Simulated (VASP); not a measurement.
Wanted: the native input for a VASP 6.6.1 run.

* Task: single point
* Functional: PBE
* Potentials or basis: VASP PAW PBE potentials, release 64 (Hf_pv, C)
* Cutoff: 600 eV
* k mesh: 12 × 12 × 12
* Occupations: gaussian, width 0.1 eV
* Spin: no spin polarisation
* Dipole correction: no
* Further INCAR settings: ALGO = Normal; EDIFF = 1e-06; NBANDS = 14

The structure of HfC lies in POSCAR:

```
HfC
1.0
    0.0000000000      2.3250000000      2.3250000000
    2.3250000000      0.0000000000      2.3250000000
    2.3250000000      2.3250000000      0.0000000000
Hf C
1 1
Direct
    0.5000000000      0.5000000000      0.5000000000
    0.0000000000      0.0000000000      0.0000000000
```

These files were run (other wordings do the same):

INCAR

```
SYSTEM = HfC
PREC = Accurate
ENCUT = 600
EDIFF = 1E-6
ISMEAR = 0
SIGMA = 0.1
LREAL = .FALSE.
LASPH = .TRUE.
NELM = 120
ALGO = Normal
ISIF = 2
LWAVE = .FALSE.
LCHARG = .FALSE.
GGA = PE
NBANDS = 14
GGA_COMPAT = .FALSE.
```

KPOINTS

```
Automatic mesh
0
G
  12 12 12
  0 0 0
```

Potentials or basis: VASP PAW PBE potentials, release 64 (Hf_pv, C).

Run with:

```console
$ cat potpaw_PBE.64/Hf_pv/POTCAR potpaw_PBE.64/C/POTCAR > POTCAR
$ mpirun -np 1 vasp_std > vasp.out
```

It gave:

| Property | Result |
| --- | --- |
| Pressure | -0.5 GPa |
| Band gap on the k mesh | zero (bands 7 and 8 overlap by 1.42 eV) |

Caveat: spin-orbit coupling is left out, which moves the levels of the heavy elements.

Wall time 53 s on 1 thread of Intel Xeon 8481C, with other jobs on the host, peak memory 0.18 GiB.
